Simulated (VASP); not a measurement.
Set up this calculation in VASP 6.6.1, as the native input.

```yaml
Task: single point
Functional: PBE
Potentials_or_basis: VASP PAW PBE potentials, release 64 (Yb, H)
Cutoff: 600 eV
k_mesh: 5 × 5 × 5
Occupations: methfessel-paxton, width 0.05 eV
Spin: no spin polarisation
Dipole_correction: no
Further_INCAR_settings: ALGO = Normal; EDIFF = 1e-06; NBANDS = 22
```

The structure of YbH3 lies in POSCAR:

```
YbH3
1.0
    4.1821877865      0.0000000000      0.0000000000
    0.0000000000      4.1821877865      0.0000000000
    0.0000000000      0.0000000000      4.1821877865
Yb H
1 3
Direct
    0.0000000000      0.0000000000      0.0000000000
    0.5000000000      0.0000000000      0.0000000000
    0.0000000000      0.0000000000      0.5000000000
    0.0000000000      0.5000000000      0.0000000000
```

These files were run (other wordings do the same):

INCAR

```
SYSTEM = YbH3
PREC = Accurate
ENCUT = 600
EDIFF = 1E-6
ISMEAR = 1
SIGMA = 0.05
LREAL = .FALSE.
LASPH = .TRUE.
NELM = 200
ALGO = Normal
ISIF = 2
LWAVE = .FALSE.
LCHARG = .FALSE.
GGA = PE
NBANDS = 22
GGA_COMPAT = .FALSE.
LMAXMIX = 6
```

KPOINTS

```
regular mesh
0
G
  5 5 5
  0 0 0
```

Potentials or basis: VASP PAW PBE potentials, release 64 (Yb, H).

Run with:

```bash
$ cat potpaw_PBE.64/Yb/POTCAR potpaw_PBE.64/H/POTCAR > POTCAR
$ mpirun -np 1 vasp_std > vasp.out
```

Results of the run:

The pressure is 0.0 GPa. The band gap on the k mesh is zero (an odd number of electrons rules out a gap without spin polarisation).

Caveat: spin-orbit coupling is left out, which moves the levels of the heavy elements; an odd number of electrons without spin polarisation forces a metal; a magnetic or distorted state may lie lower.

Wall time 79 s on 1 thread of Intel Xeon 8481C (shared host), peak memory 0.22 GiB.
